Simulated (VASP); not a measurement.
# Y (Fd-3m) in VASP: single point with r2SCAN

Aim: the single point of Y with r2SCAN.

Program: VASP 6.6.1. These are calculated values, not measurements. Logs are shortened: lines on timing, memory, paths and dates and some standing lists are left out, and cuts for length are marked.

### 1 The cell of the first run

Symmetry: Fd-3m, No. 227, cubic system. The conventional cell has a = 6.606 Å, b = 6.606 Å, c = 6.606 Å, α = 90.00°, β = 90.00°, γ = 90.00°. Within 3.8 Å of Y (site symmetry -43m) lie 4 Y at 2.86 Å.

This isn't the form of Y at room conditions, which is hcp.

### 2 Single point, r2SCAN, collinear spin (36.03 Å³/atom)

File POSCAR:

```
Y
1.0
    0.0000000000      3.3029471207      3.3029471207
    3.3029471207      0.0000000000      3.3029471207
    3.3029471207      3.3029471207      0.0000000000
Y
2
Direct
    0.1250000000      0.1250000000      0.1250000000
    0.8750000000      0.8750000000      0.8750000000
```

File INCAR.step1:

```
SYSTEM = Y
PREC     = Accurate       ! precision mode
ENCUT    = 550            ! plane-wave cutoff, eV
ISMEAR   = -1             ! smearing method
SIGMA    = 0.05           ! smearing width, eV
LREAL    = .FALSE.        ! projectors in reciprocal space
LASPH    = .TRUE.         ! aspherical terms in the spheres
NELM     = 200            ! most SCF steps
ISPIN    = 2              ! spin polarisation
MAGMOM   = 0.095 0.095    ! initial moments
LMAXMIX  = 4              ! l up to which the mixer works
NBANDS   = 22             ! bands
GGA      = PE             ! functional
ALGO     = Normal         ! electronic algorithm
EDIFF    = 1E-5           ! SCF threshold, eV
LWAVE    = .TRUE.         ! write WAVECAR
LCHARG   = .FALSE.        ! write CHGCAR
GGA_COMPAT= .FALSE.
```

File INCAR.step2:

```
SYSTEM = Y
PREC     = Accurate       ! precision mode
ENCUT    = 550            ! plane-wave cutoff, eV
EDIFF    = 1E-6           ! SCF threshold, eV
ISMEAR   = -1             ! smearing method
SIGMA    = 0.05           ! smearing width, eV
LREAL    = .FALSE.        ! projectors in reciprocal space
LASPH    = .TRUE.         ! aspherical terms in the spheres
NELM     = 200            ! most SCF steps
ALGO     = Normal         ! electronic algorithm
ISIF     = 2              ! what is computed and relaxed
LWAVE    = .FALSE.        ! write WAVECAR
LCHARG   = .FALSE.        ! write CHGCAR
ISPIN    = 2              ! spin polarisation
MAGMOM   = 0.095 0.095    ! initial moments
LORBIT   = 11             ! projections on sites
LMAXMIX  = 4              ! l up to which the mixer works
METAGGA  = R2SCAN         ! meta-GGA
LMIXTAU  = .TRUE.       
NBANDS   = 22             ! bands
ISTART   = 1            
GGA_COMPAT= .FALSE.
```

File KPOINTS:

```
Automatic mesh
0
G
  13 13 13
  0 0 0
```

Potentials or basis: VASP PAW PBE potentials, release 64 (Y_sv).

The run is started by

```bash
cat potpaw_PBE.64/Y_sv/POTCAR > POTCAR
cp INCAR.step1 INCAR
mpirun -np 1 vasp_std > vasp.out
cp INCAR.step2 INCAR
mpirun -np 1 vasp_std > vasp.out
```

OUTCAR:

```text
SYSTEM = Y
   PREC = Accurate
   ENCUT = 550
   EDIFF = 1E-6
   ISMEAR = -1
   LREAL = .FALSE.
   LASPH = .TRUE.
   NELM = 200
   ISIF = 2
   ISPIN = 2
   LORBIT = 11
   METAGGA = R2SCAN
   ISTART = 1

 ion  position               nearest neighbor table
   1  0.125  0.125  0.125-   2 2.86   2 2.86   2 2.86   2 2.86
   2  0.875  0.875  0.875-   1 2.86   1 2.86   1 2.86   1 2.86

  LATTYP: Found a face centered cubic cell.
 ALAT       =     6.6058942414

  Lattice vectors:

 A1 = (   0.0000000000,   3.3029471207,   3.3029471207)
 A2 = (   3.3029471207,   0.0000000000,   3.3029471207)
 A3 = (   3.3029471207,   3.3029471207,   0.0000000000)

Analysis of symmetry for initial positions (statically):
=====================================================================
 Subroutine PRICEL returns:
 Original cell was already a primitive cell.

 Routine SETGRP: Setting up the symmetry group for a
 face centered cubic supercell.

 Subroutine GETGRP returns: Found 48 space group operations
 (whereof 12 operations were pure point group operations)
 out of a pool of 48 trial point group operations.

The static configuration has the point symmetry D_3d.
 The point group associated with its full space group is O_h .

Analysis of symmetry for dynamics (positions and initial velocities):
=====================================================================
 Subroutine PRICEL returns:
 Original cell was already a primitive cell.

 Routine SETGRP: Setting up the symmetry group for a
 face centered cubic supercell.

 Subroutine GETGRP returns: Found 48 space group operations
 (whereof 12 operations were pure point group operations)
 out of a pool of 48 trial point group operations.

The dynamic configuration has the point symmetry D_3d.
 The point group associated with its full space group is O_h .

Analysis of structural, dynamic, and magnetic symmetry:
=====================================================================
 Subroutine PRICEL returns:
 Original cell was already a primitive cell.

 Routine SETGRP: Setting up the symmetry group for a
 face centered cubic supercell.

 Subroutine GETGRP returns: Found 48 space group operations
 (whereof 12 operations were pure point group operations)
 out of a pool of 48 trial point group operations.

The overall configuration has the point symmetry D_3d.
 The point group associated with its full space group is O_h .

 Subroutine INISYM returns: Found 48 space group operations
 (whereof 12 operations are pure point group operations),
 and found     1 'primitive' translations

----------------------------------------------------------------------------------------

                                     Primitive cell

  volume of cell :      72.0667

  direct lattice vectors                    reciprocal lattice vectors
     0.000000000  3.302947121  3.302947121    -0.151379959  0.151379959  0.151379959
     3.302947121  0.000000000  3.302947121     0.151379959 -0.151379959  0.151379959
     3.302947121  3.302947121  0.000000000     0.151379959  0.151379959 -0.151379959

  length of vectors
     4.671072614  4.671072614  4.671072614     0.262197780  0.262197780  0.262197780

  position of ions in fractional coordinates (direct lattice)
     0.125000000  0.125000000  0.125000000
     0.875000000  0.875000000  0.875000000

  ion indices of the primitive-cell ions
   primitive index   ion index
                 1           1
                 2           2

----------------------------------------------------------------------------------------

 KPOINTS: Automatic mesh

Automatic generation of k-mesh.
 Grid dimensions read from file:
 generate k-points for:   13   13   13

 Generating k-lattice:

  Cartesian coordinates                     Fractional coordinates (reciprocal lattice)
    -0.011644612  0.011644612  0.011644612     0.076923077  0.000000000  0.000000000
     0.011644612 -0.011644612  0.011644612     0.000000000  0.076923077  0.000000000
     0.011644612  0.011644612 -0.011644612     0.000000000  0.000000000  0.076923077

  Length of vectors
     0.020169060  0.020169060  0.020169060

  Shift w.r.t. Gamma in fractional coordinates (k-lattice)
     0.000000000  0.000000000  0.000000000

 Subroutine IBZKPT returns following result:
 ===========================================

 Found     84 irreducible k-points:

 Following reciprocal coordinates:
            Coordinates               Weight
  0.000000  0.000000  0.000000      1.000000
  0.076923  0.000000  0.000000      8.000000
  0.153846  0.000000  0.000000      8.000000
  0.230769  0.000000  0.000000      8.000000
  0.307692  0.000000  0.000000      8.000000
  0.384615  0.000000  0.000000      8.000000
[... 16 lines left out ...]
  0.384615  0.153846  0.000000     24.000000
  0.461538  0.153846  0.000000     24.000000
 [... further k-points ...]
   k-points           NKPTS =     84   k-points in BZ     NKDIM =     84   number of bands    NBANDS=     22
   number of dos      NEDOS =    301   number of ions     NIONS =      2
   total plane-waves  NPLWV =  46656
   dimension x,y,z NGX =    36 NGY =   36 NGZ =   36
   dimension x,y,z NGXF=    72 NGYF=   72 NGZF=   72
   ions per type =               2
   NGX,Y,Z   is equivalent  to a cutoff of  12.81, 12.81, 12.81 a.u.
   NGXF,Y,Z  is equivalent  to a cutoff of  25.63, 25.63, 25.63 a.u.
 SYSTEM =  Y
   PREC   = accura    normal or accurate (medium, high low for compatibility)
   ISTART =      1    job   : 0-new  1-cont  2-samecut
   ICHARG =      0    charge: 1-file 2-atom 10-const
   ISPIN  =      2    spin polarized calculation?
   LNONCOLLINEAR =      F non collinear calculations
   LSORBIT =      F    spin-orbit coupling
   LASPH  =      T    aspherical Exc in radial PAW
   ENCUT  =  550.0 eV  40.42 Ry    6.36 a.u.   8.93  8.93  8.93*2*pi/ulx,y,z
   NELM   =    200;   NELMIN=  2; NELMDL=  0     # of ELM steps
   EDIFF  = 0.1E-05   stopping-criterion for ELM
   LREAL  =      F    real-space projection
[... 7 lines left out ...]
   TEBEG  =    0.0;   TEEND  =   0.0 temperature during run
   PSTRESS=    0.0 pullay stress
   NELECT =      22.0000    total number of electrons
   NUPDOWN=      -1.0000    fix difference up-down
   EMIN   =  10.00;   EMAX   =-10.00  energy-range for DOS
   EFERMI =   0.00;   METHOD = LEGACY
   ISMEAR =    -1;   SIGMA  =   0.05  broadening in eV -4-tet -1-fermi 0-gaus
   EFERMI_NEDOS =   21; number of points for ismear=-14 and -15
   IALGO  =     38    algorithm
   IMIX   =      4    mixing-type and parameters
     AMIX     =   0.40;   BMIX     =  1.00
     AMIX_MAG =   1.60;   BMIX_MAG =  1.00
  volume/ion in A,a.u.               =      36.03       243.17
  Fermi-wavevector in a.u.,A,eV,Ry     =   1.102311  2.083066 16.532294  1.215089
  Thomas-Fermi vector in A             =   2.238752
   LORBIT       =     11    0 simple, 1 ext, 2 COOP (PROOUT), +10 PAW based schemes
   METAGGA = R2SCAN    functional components
   LHFCALC =     F    Hartree Fock is set to
   AEXX    =    0.0000 exact exchange contribution
   IVDW    =     0    specifies the selected vdW correction
   LEPSILON=     F    determine dielectric tensor
   LRPA    =     F    only Hartree local field effects (RPA)
 spin polarized calculation
  energy-cutoff  :      550.00
  volume of cell :       72.07
 maximum number of plane-waves:      2138
   NGX = 17   NGY = 17   NGZ = 17

 number of electron      22.0000001 magnetization       0.0013923

 Free energy of the ion-electron system (eV)
  ---------------------------------------------------
  ext. energy  EPLUGINS =         0.00000000
  ---------------------------------------------------
  free energy    TOTEN  =       -36.24073880 eV

  energy without entropy =      -36.21239609  energy(sigma->0) =      -36.22656745

 E-fermi :   2.2599     XC(G=0):  -9.5029

 val. band max:        2.2593045143   @ k =   0.3846   0.3077   0.0000
 cond. band min:       2.2849733692   @ k =   0.2308   0.1538   0.0000
 fundamental gap:      0.0256688548
 Fermi energy:         2.2599284928

 spin component 1

 k-point     1 :       0.0000    0.0000    0.0000
  band No.  band energies     occupation
      1     -42.5577      1.00000
      2     -41.9995      1.00000
      3     -22.2182      1.00000
      4     -22.2182      1.00000
      5     -22.2182      1.00000
      6     -21.2612      1.00000
[... 14 lines left out ...]
     21      12.0397      0.00000
     22      12.2061      0.00000
[... 552 lines left out ...]
  band No.  band energies     occupation
      1     -42.4155      1.00000
      2     -42.1482      1.00000
      3     -22.4127      1.00000
      4     -22.3680      1.00000
      5     -22.1042      1.00000
      6     -21.3823      1.00000
[... 14 lines left out ...]
     21      10.6175      0.00000
     22      10.6950      0.00000

 [... further k-points ...]

 spin component 2

 k-point     1 :       0.0000    0.0000    0.0000
  band No.  band energies     occupation
      1     -42.5574      1.00000
      2     -41.9993      1.00000
      3     -22.2178      1.00000
      4     -22.2178      1.00000
      5     -22.2178      1.00000
      6     -21.2609      1.00000
[... 14 lines left out ...]
     21      12.0397      0.00000
     22      12.0400      0.00000
[... 552 lines left out ...]
  band No.  band energies     occupation
      1     -42.4153      1.00000
      2     -42.1479      1.00000
      3     -22.4123      1.00000
      4     -22.3676      1.00000
      5     -22.1038      1.00000
      6     -21.3820      1.00000
[... 14 lines left out ...]
     21      10.6178      0.00000
     22      10.6957      0.00000

 [... further k-points ...]

------------------------ aborting loop because EDIFF is reached ----------------------------------------

  FORCE on cell =-STRESS in cart. coord.  units (eV):
  Direction    XX          YY          ZZ          XY          YZ          ZX
  --------------------------------------------------------------------------------------
  -------------------------------------------------------------------------------------
  Total        0.5642776      0.5642776      0.5642776      0.0000000     -0.0000000      0.0000000
  in kB       12.5449382     12.5449382     12.5449382      0.0000000     -0.0000000      0.0000000
  external PRESSURE =      12.5449382 kB  Pullay stress =       0.0000000 kB

 VOLUME and BASIS-vectors are now :
 -----------------------------------------------------------------------------
  energy-cutoff  :      550.00
  volume of cell :       72.07
      direct lattice vectors                 reciprocal lattice vectors
     0.000000000  3.302947121  3.302947121    -0.151379959  0.151379959  0.151379959
     3.302947121  0.000000000  3.302947121     0.151379959 -0.151379959  0.151379959
     3.302947121  3.302947121  0.000000000     0.151379959  0.151379959 -0.151379959

 POSITION                                       TOTAL-FORCE (eV/Angst)
 -----------------------------------------------------------------------------------
      0.82574      0.82574      0.82574         0.000000      0.000000      0.000000
      5.78016      5.78016      5.78016        -0.000000     -0.000000     -0.000000
 -----------------------------------------------------------------------------------
    total drift:                                0.000000      0.000000      0.000000

  FREE ENERGIE OF THE ION-ELECTRON SYSTEM (eV)
  ---------------------------------------------------
  free  energy   TOTEN  =       -36.2407387983 eV

  energy  without entropy=      -36.2123960917  energy(sigma->0) =      -36.22656745

 total charge

# of ion       s       p       d       f       tot
--------------------------------------------------
    1        2.274   6.086   1.291   0.018   9.669
    2        2.274   6.086   1.291   0.018   9.669
--------------------------------------------------
tot          4.549  12.173   2.582   0.036  19.339

 magnetization (x)

# of ion       s       p       d       f       tot
--------------------------------------------------
    1        0.000   0.000   0.000   0.000   0.001
    2        0.000   0.000   0.000   0.000   0.001
--------------------------------------------------
tot          0.000   0.000   0.001   0.000   0.001
```

Run time: 26 min. Hardware: 1 thread of Intel Xeon 8259CL, shared host; peak memory 0.41 GiB.

Results:

- Free energy: -36.2407 eV
- Pressure: 1.3 GPa
- Band gap on the k mesh: zero (filled and empty bands overlap)
- Net moment: 0.00 μB per cell
- Valence electrons inside the program's atomic spheres: Y 9.67

Levels at points of the mesh, in eV from the Fermi level:
Spin up:
```
           k point  band 8  band 9  band 10  band 11  band 12  band 13  band 14  band 15
(0.00, 0.00, 0.00)  -23.52   -4.03    -0.32    -0.32     0.74     0.74     0.74     2.56
```
Spin down:
```tsv
k point	band 9	band 10	band 11	band 12	band 13	band 14
(0.00, 0.00, 0.00)	-4.03	-0.32	-0.32	0.74	0.74	0.74
```

Caveat: the PAW data sets were made with another functional, which shifts forces and pressure a little.

The gap in the log of VASP goes by the Fermi energy; the results here count the filled bands.